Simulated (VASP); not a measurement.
# Co (Fd-3m) in VASP: single point with LDA

Aim: the single point of Co with LDA.

Everything below comes from runs of VASP 6.6.1. Logs are shortened: lines on timing, memory, paths and dates and some standing lists are left out, and cuts for length are marked.

## 1. The cell of the first run

Symmetry: Fd-3m, No. 227, cubic system. The conventional cell has a = 6.332 Å, b = 6.332 Å, c = 6.332 Å, α = 90.00°, β = 90.00°, γ = 90.00°. Co (site symmetry -43m) has 16 Co at 2.62 to 2.74 Å within 3.5 Å. Co (site symmetry -3m) has 12 Co at 2.24 to 2.62 Å within 3.0 Å.

This isn't the form of Co at room conditions, which is hcp.

## 2. Single point, LDA, collinear spin, ferromagnetic start

Contents of INCAR:

```
PREC = Accurate ; ENCUT = 600
EDIFF = 1E-6 ; ISMEAR = 0
SIGMA = 0.1 ; LREAL = False
LASPH = True ; NELM = 200
ALGO = Normal ; ISIF = 2
LWAVE = False ; LCHARG = True
ISPIN = 2 ; MAGMOM = 1.85 1.85 1.65 1.65 1.65 1.65
LORBIT = 11 ; LMAXMIX = 4
GGA = CA ; LELF = True
LVHAR = True ; NBANDS = 40
GGA_COMPAT = False
```

Contents of KPOINTS:

```
Automatic mesh
0
Gamma
  10 10 10
```

Contents of POSCAR:

```
Co
1.0
    0.0000000000      3.1658559288      3.1658559288
    3.1658559288      0.0000000000      3.1658559288
    3.1658559288      3.1658559288      0.0000000000
Co
6
Direct
    0.2500000000      0.2500000000      0.2500000000
    0.0000000000      0.0000000000      0.0000000000
    0.6250000000      0.6250000000      0.1250000000
    0.6250000000      0.1250000000      0.6250000000
    0.1250000000      0.6250000000      0.6250000000
    0.6250000000      0.6250000000      0.6250000000
```

Potentials or basis: VASP PAW LDA potentials, release 64 (Co).

Run with:

```bash
$ cat potpaw_LDA.64/Co/POTCAR > POTCAR
$ mpirun -np 1 vasp_std > vasp.out
```

OUTCAR:

```text
PREC = Accurate
   ENCUT = 600
   EDIFF = 1E-6
   ISMEAR = 0
   LREAL = False
   LASPH = True
   NELM = 200
   ISIF = 2
   ISPIN = 2
   LORBIT = 11
   GGA = CA

 ion  position               nearest neighbor table
   1  0.250  0.250  0.250-   4 2.62   5 2.62   3 2.62   5 2.62   3 2.62   4 2.62   6 2.62   6 2.62
                             6 2.62   3 2.62   4 2.62   5 2.62   2 2.74   2 2.74   2 2.74   2 2.74
   2  0.000  0.000  0.000-   3 2.62   4 2.62   3 2.62   5 2.62   4 2.62   5 2.62   6 2.62   6 2.62
                             6 2.62   3 2.62   4 2.62   5 2.62   1 2.74   1 2.74   1 2.74   1 2.74
   3  0.625  0.625  0.125-   6 2.24   4 2.24   5 2.24   6 2.24   4 2.24   5 2.24   2 2.62   1 2.62
                             2 2.62   1 2.62   1 2.62   2 2.62
   4  0.625  0.125  0.625-   6 2.24   3 2.24   3 2.24   5 2.24   6 2.24   5 2.24   2 2.62   1 2.62
                             2 2.62   1 2.62   1 2.62   2 2.62
   5  0.125  0.625  0.625-   6 2.24   3 2.24   4 2.24   3 2.24   4 2.24   6 2.24   1 2.62   2 2.62
                             1 2.62   2 2.62   1 2.62   2 2.62
   6  0.625  0.625  0.625-   3 2.24   4 2.24   5 2.24   3 2.24   4 2.24   5 2.24   2 2.62   1 2.62
                             2 2.62   1 2.62   2 2.62   1 2.62

  LATTYP: Found a face centered cubic cell.
 ALAT       =     6.3317118576

  Lattice vectors:

 A1 = (   0.0000000000,   3.1658559288,   3.1658559288)
 A2 = (   3.1658559288,   0.0000000000,   3.1658559288)
 A3 = (   3.1658559288,   3.1658559288,   0.0000000000)

Analysis of symmetry for initial positions (statically):
=====================================================================
 Subroutine PRICEL returns:
 Original cell was already a primitive cell.

 Routine SETGRP: Setting up the symmetry group for a
 face centered cubic supercell.

 Subroutine GETGRP returns: Found 48 space group operations
 (whereof 24 operations were pure point group operations)
 out of a pool of 48 trial point group operations.

The static configuration has the point symmetry T_d .
 The point group associated with its full space group is O_h .

Analysis of symmetry for dynamics (positions and initial velocities):
=====================================================================
 Subroutine PRICEL returns:
 Original cell was already a primitive cell.

 Routine SETGRP: Setting up the symmetry group for a
 face centered cubic supercell.

 Subroutine GETGRP returns: Found 48 space group operations
 (whereof 24 operations were pure point group operations)
 out of a pool of 48 trial point group operations.

The dynamic configuration has the point symmetry T_d .
 The point group associated with its full space group is O_h .

Analysis of structural, dynamic, and magnetic symmetry:
=====================================================================
 Subroutine PRICEL returns:
 Original cell was already a primitive cell.

 Routine SETGRP: Setting up the symmetry group for a
 face centered cubic supercell.

 Subroutine GETGRP returns: Found 48 space group operations
 (whereof 24 operations were pure point group operations)
 out of a pool of 48 trial point group operations.

The overall configuration has the point symmetry T_d .
 The point group associated with its full space group is O_h .

 Subroutine INISYM returns: Found 48 space group operations
 (whereof 24 operations are pure point group operations),
 and found     1 'primitive' translations

----------------------------------------------------------------------------------------

                                     Primitive cell

  volume of cell :      63.4605

  direct lattice vectors                    reciprocal lattice vectors
     0.000000000  3.165855929  3.165855929    -0.157935172  0.157935172  0.157935172
     3.165855929  0.000000000  3.165855929     0.157935172 -0.157935172  0.157935172
     3.165855929  3.165855929  0.000000000     0.157935172  0.157935172 -0.157935172

  length of vectors
     4.477196391  4.477196391  4.477196391     0.273551742  0.273551742  0.273551742

  position of ions in fractional coordinates (direct lattice)
     0.250000000  0.250000000  0.250000000
     0.000000000  0.000000000  0.000000000
     0.625000000  0.625000000  0.125000000
     0.625000000  0.125000000  0.625000000
     0.125000000  0.625000000  0.625000000
     0.625000000  0.625000000  0.625000000

  ion indices of the primitive-cell ions
   primitive index   ion index
                 1           1
                 2           2
                 3           3
                 4           4
                 5           5
                 6           6

----------------------------------------------------------------------------------------

 KPOINTS: Automatic mesh

Automatic generation of k-mesh.
 Grid dimensions read from file:
 generate k-points for:   10   10   10

 Generating k-lattice:

  Cartesian coordinates                     Fractional coordinates (reciprocal lattice)
    -0.015793517  0.015793517  0.015793517     0.100000000  0.000000000  0.000000000
     0.015793517 -0.015793517  0.015793517     0.000000000  0.100000000  0.000000000
     0.015793517  0.015793517 -0.015793517     0.000000000  0.000000000  0.100000000

  Length of vectors
     0.027355174  0.027355174  0.027355174

  Shift w.r.t. Gamma in fractional coordinates (k-lattice)
     0.000000000  0.000000000  0.000000000

 Subroutine IBZKPT returns following result:
 ===========================================

 Found     47 irreducible k-points:

 Following reciprocal coordinates:
            Coordinates               Weight
  0.000000  0.000000  0.000000      1.000000
  0.100000  0.000000  0.000000      8.000000
  0.200000  0.000000  0.000000      8.000000
  0.300000  0.000000  0.000000      8.000000
  0.400000  0.000000  0.000000      8.000000
  0.500000  0.000000  0.000000      4.000000
[... 16 lines left out ...]
  0.300000  0.300000  0.000000      6.000000
  0.400000  0.300000  0.000000     24.000000
 [... further k-points ...]
   k-points           NKPTS =     47   k-points in BZ     NKDIM =     47   number of bands    NBANDS=     40
   number of dos      NEDOS =    301   number of ions     NIONS =      6
   total plane-waves  NPLWV =  46656
   dimension x,y,z NGX =    36 NGY =   36 NGZ =   36
   dimension x,y,z NGXF=    72 NGYF=   72 NGZF=   72
   ions per type =               6
   NGX,Y,Z   is equivalent  to a cutoff of  13.37, 13.37, 13.37 a.u.
   NGXF,Y,Z  is equivalent  to a cutoff of  26.73, 26.73, 26.73 a.u.
 SYSTEM =  unknown system
   PREC   = accura    normal or accurate (medium, high low for compatibility)
   ISTART =      0    job   : 0-new  1-cont  2-samecut
   ICHARG =      2    charge: 1-file 2-atom 10-const
   ISPIN  =      2    spin polarized calculation?
   LNONCOLLINEAR =      F non collinear calculations
   LSORBIT =      F    spin-orbit coupling
   LASPH  =      T    aspherical Exc in radial PAW
   ENCUT  =  600.0 eV  44.10 Ry    6.64 a.u.   8.94  8.94  8.94*2*pi/ulx,y,z
   NELM   =    200;   NELMIN=  2; NELMDL= -5     # of ELM steps
   EDIFF  = 0.1E-05   stopping-criterion for ELM
   LREAL  =      F    real-space projection
   EDIFFG = 0.1E-04   stopping-criterion for IOM
   NSW    =      0    number of steps for IOM
   IBRION =     -1    ionic relax: 0-MD 1-quasi-New 2-CG
   NFREE  =      0    steps in history (QN), initial steepest desc. (CG)
   ISIF   =      2    stress and relaxation
   ISYM   =      2    0-nonsym 1-usesym 2-fastsym
   POTIM  = 0.5000    time-step for ionic-motion
   TEBEG  =    0.0;   TEEND  =   0.0 temperature during run
   PSTRESS=    0.0 pullay stress
   NELECT =      54.0000    total number of electrons
   NUPDOWN=      -1.0000    fix difference up-down
   EMIN   =  10.00;   EMAX   =-10.00  energy-range for DOS
   EFERMI =   0.00;   METHOD = LEGACY
   ISMEAR =     0;   SIGMA  =   0.10  broadening in eV -4-tet -1-fermi 0-gaus
   EFERMI_NEDOS =   21; number of points for ismear=-14 and -15
   IALGO  =     38    algorithm
   IMIX   =      4    mixing-type and parameters
     AMIX     =   0.40;   BMIX     =  1.00
     AMIX_MAG =   1.60;   BMIX_MAG =  1.00
  volume/ion in A,a.u.               =      10.58        71.38
  Fermi-wavevector in a.u.,A,eV,Ry     =   1.551333  2.931594 32.744231  2.406633
  Thomas-Fermi vector in A             =   2.655867
   LORBIT       =     11    0 simple, 1 ext, 2 COOP (PROOUT), +10 PAW based schemes
   GGA     = CA    functional components
   LHFCALC =     F    Hartree Fock is set to
   AEXX    =    0.0000 exact exchange contribution
   IVDW    =     0    specifies the selected vdW correction
   LEPSILON=     F    determine dielectric tensor
   LRPA    =     F    only Hartree local field effects (RPA)
 spin polarized calculation
 Gauss-broadening in eV      SIGMA  =   0.10
  energy-cutoff  :      600.00
  volume of cell :       63.46
 maximum number of plane-waves:      2154
   NGX = 17   NGY = 17   NGZ = 17

 number of electron      54.0000000 magnetization      10.3000000

 number of electron      53.9999979 magnetization       9.1098984

 Free energy of the ion-electron system (eV)
  ---------------------------------------------------
  ext. energy  EPLUGINS =         0.00000000
  ---------------------------------------------------
  free energy    TOTEN  =       -47.23555587 eV

  energy without entropy =      -47.18179503  energy(sigma->0) =      -47.20867545

 E-fermi :  10.5760     XC(G=0): -13.8502

 val. band max:       10.5732719874   @ k =   0.4000   0.3000   0.1000
 cond. band min:      10.5780264313   @ k =  -0.4000   0.4000   0.0000
 fundamental gap:      0.0047544439
 Fermi energy:        10.5759744263

 spin component 1

 k-point     1 :       0.0000    0.0000    0.0000
  band No.  band energies     occupation
      1       1.1903      1.00000
      2       4.0303      1.00000
      3       5.3156      1.00000
      4       5.3156      1.00000
      5       5.3156      1.00000
      6       6.0427      1.00000
[... 31 lines left out ...]
     38      17.4793      0.00000
     39      18.2754      0.00000
[... 964 lines left out ...]
     38      20.2267      0.00000
     39      21.6348      0.00000

 [... further k-points ...]

 spin component 2

 k-point     1 :       0.0000    0.0000    0.0000
  band No.  band energies     occupation
      1       1.3997      1.00000
      2       4.9751      1.00000
      3       6.3177      1.00000
      4       6.3177      1.00000
      5       6.3177      1.00000
      6       7.0444      1.00000
[... 31 lines left out ...]
     38      18.2623      0.00000
     39      18.9855      0.00000
[... 964 lines left out ...]
     38      20.8088      0.00000
     39      22.2318      0.00000

 [... further k-points ...]

 [bands above 39 left out]

------------------------ aborting loop because EDIFF is reached ----------------------------------------

  FORCE on cell =-STRESS in cart. coord.  units (eV):
  Direction    XX          YY          ZZ          XY          YZ          ZX
  --------------------------------------------------------------------------------------
  -------------------------------------------------------------------------------------
  Total       -0.9747473     -0.9747473     -0.9747473      0.0000000      0.0000000     -0.0000000
  in kB      -24.6092962    -24.6092962    -24.6092962      0.0000000      0.0000000     -0.0000000
  external PRESSURE =     -24.6092962 kB  Pullay stress =       0.0000000 kB

 VOLUME and BASIS-vectors are now :
 -----------------------------------------------------------------------------
  energy-cutoff  :      600.00
  volume of cell :       63.46
      direct lattice vectors                 reciprocal lattice vectors
     0.000000000  3.165855929  3.165855929    -0.157935172  0.157935172  0.157935172
     3.165855929  0.000000000  3.165855929     0.157935172 -0.157935172  0.157935172
     3.165855929  3.165855929  0.000000000     0.157935172  0.157935172 -0.157935172

 POSITION                                       TOTAL-FORCE (eV/Angst)
 -----------------------------------------------------------------------------------
      1.58293      1.58293      1.58293        -0.000000     -0.000000     -0.000000
      0.00000      0.00000      0.00000         0.000000      0.000000      0.000000
      2.37439      2.37439      3.95732        -0.000000     -0.000000      0.000000
      2.37439      3.95732      2.37439        -0.000000     -0.000000      0.000000
      3.95732      2.37439      2.37439        -0.000000     -0.000000      0.000000
      3.95732      3.95732      3.95732        -0.000000     -0.000000      0.000000
 -----------------------------------------------------------------------------------
    total drift:                                0.000000      0.000000      0.000000

  FREE ENERGIE OF THE ION-ELECTRON SYSTEM (eV)
  ---------------------------------------------------
  free  energy   TOTEN  =       -47.2355558726 eV

  energy  without entropy=      -47.1817950349  energy(sigma->0) =      -47.20867545

 total charge

# of ion       s       p       d       tot
------------------------------------------
    1        0.412   0.441   7.235   8.089
    2        0.412   0.441   7.235   8.089
    3        0.563   0.620   7.382   8.565
    4        0.563   0.620   7.382   8.565
    5        0.563   0.620   7.382   8.565
    6        0.563   0.620   7.382   8.565
--------------------------------------------------
tot          3.077   3.363  43.997  50.437

 magnetization (x)

# of ion       s       p       d       tot
------------------------------------------
    1       -0.008  -0.028   1.691   1.656
    2       -0.008  -0.028   1.691   1.656
    3       -0.008  -0.036   1.488   1.444
    4       -0.008  -0.036   1.488   1.444
    5       -0.008  -0.036   1.488   1.444
    6       -0.008  -0.036   1.488   1.444
--------------------------------------------------
tot         -0.049  -0.199   9.335   9.087
```

Wall time 11 min (1 thread of Intel Xeon 8259CL, shared host); peak memory 0.32 GiB.

Results:

```yaml
Free_energy: -47.2356 eV
Pressure: -2.5 GPa
Net_moment: 9.11 μB per cell
Site_moments: Co +1.66, +1.44 (each value once) μB
Valence_electrons_inside_the_program's_atomic_spheres: Co 8.09, 8.56 (each value once)
```
